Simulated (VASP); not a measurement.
**Si15GeC15 (a cell with a defect) (vacancy hop of C beside Ge): single point with PBE**

The system is Si15GeC15 (a cell with a defect) (vacancy hop of C beside Ge).

```xyz
31
Lattice="-4.3797 4.3797 -4.3797 4.3797 4.3797 4.3797 4.3797 -4.3797 -4.3797" Properties=species:S:1:pos:R:3 pbc="T T T"
Si    3.2543   -3.2277   -3.2573
Si    3.2057   -1.1326   -1.0379
Si    3.2544    1.0598    1.0492
Si    3.2956    3.1942    3.2436
Si    1.0350   -1.1325   -3.2085
Si    1.1019    3.3375    1.1471
Si    5.4900    1.1048   -1.0917
Si   -1.0526    1.0595   -3.2577
Si   -1.1504    3.3375   -1.1054
Si    3.2933    1.0939   -3.2961
Si    3.3464    3.3377   -1.1138
Si   -3.2473    3.1951   -3.2999
Si    1.0883    1.1046   -5.4933
Si    1.1105    3.3378   -3.3495
Si    1.1009    5.4142   -1.1041
Ge    1.0742    1.3597   -1.0776
C     4.3665   -2.1583   -2.1969
C     4.3591    0.0035   -0.0742
C     4.3586    2.0654    2.1794
C     2.1938   -2.1583   -4.3698
C     1.7045   -0.2436   -1.7069
C     2.2562    2.3275    0.0702
C     2.2628    4.3908    2.2677
C     0.0713    0.0032   -4.3620
C    -0.0735    2.3270   -2.2595
C    -0.0215    4.3606    0.0180
C     4.3627    2.1843   -2.2166
C    -2.1823    2.0648   -4.3620
C    -2.2707    4.3910   -2.2662
C     2.2133    2.1841   -4.3657
C     2.2242    4.3685   -2.2273
```

```
Program                : VASP 6.6.1
Task                   : single point
Functional             : PBE
Potentials or basis    : VASP PAW PBE potentials, release 64 (Si, Ge_d, C)
Cutoff                 : 520 eV
k mesh                 : 1 × 1 × 1
Occupations            : fermi-dirac, width 0.01 eV
Spin                   : no spin polarisation
Dipole correction      : no
Charge                 : 2
Further INCAR settings : LREAL = Auto; ALGO = Normal; EDIFF = 1e-06; NBANDS = 88; NELECT = 132.0
```

| Property | Result |
| --- | --- |
| Largest force | 3.961 eV/Å |

Forces in eV/Å, atoms in the order of the input:
```
Si  -0.023  0.167  0.020
Si   0.079 -0.011  0.113
Si   0.021  0.111  0.144
Si  -0.576 -0.252  0.163
Si  -0.111 -0.010 -0.079
Si  -0.032 -0.079  0.006
Si  -0.015 -0.022  0.115
Si  -0.142  0.110 -0.018
Si  -0.006 -0.081  0.035
Si  -0.265 -0.102  0.262
Si  -0.137 -0.079  0.027
Si  -0.158 -0.258  0.581
Si  -0.110 -0.021  0.020
Si  -0.025 -0.082  0.136
Si  -0.057  0.087  0.054
Ge  -0.156 -0.476  0.161
C    0.062  0.063  0.137
C    0.078  0.000  0.250
C   -0.001  0.282  0.215
C   -0.139  0.061 -0.061
C    2.751  0.717 -2.758
C   -0.159 -0.166  0.041
C   -0.010  0.042 -0.039
C   -0.251  0.000 -0.082
C   -0.045 -0.162  0.158
C   -0.083  0.006  0.084
C   -0.096 -0.106  0.187
C   -0.219  0.290  0.003
C    0.038  0.039  0.007
C   -0.192 -0.107  0.097
C   -0.021  0.039  0.023
```

Levels at points of the mesh, in eV from the Fermi level:
```tsv
k point	band 63	band 64	band 65	band 66	band 67	band 68	band 69	band 70
(0.00, 0.00, 0.00)	-0.74	-0.63	-0.63	-0.26	1.25	1.57	1.63	1.80
```

Run time: 2.4 min on 1 thread of Intel Xeon 8259CL, with other jobs on the host, peak memory 0.4 GiB.

Caveat: the k points lie up to 1.01 Å⁻¹ apart; the cell carries a net charge on a neutralising background, which shifts energy and pressure; the cell is charged against a uniform background, so pressure and absolute levels hang on convention.
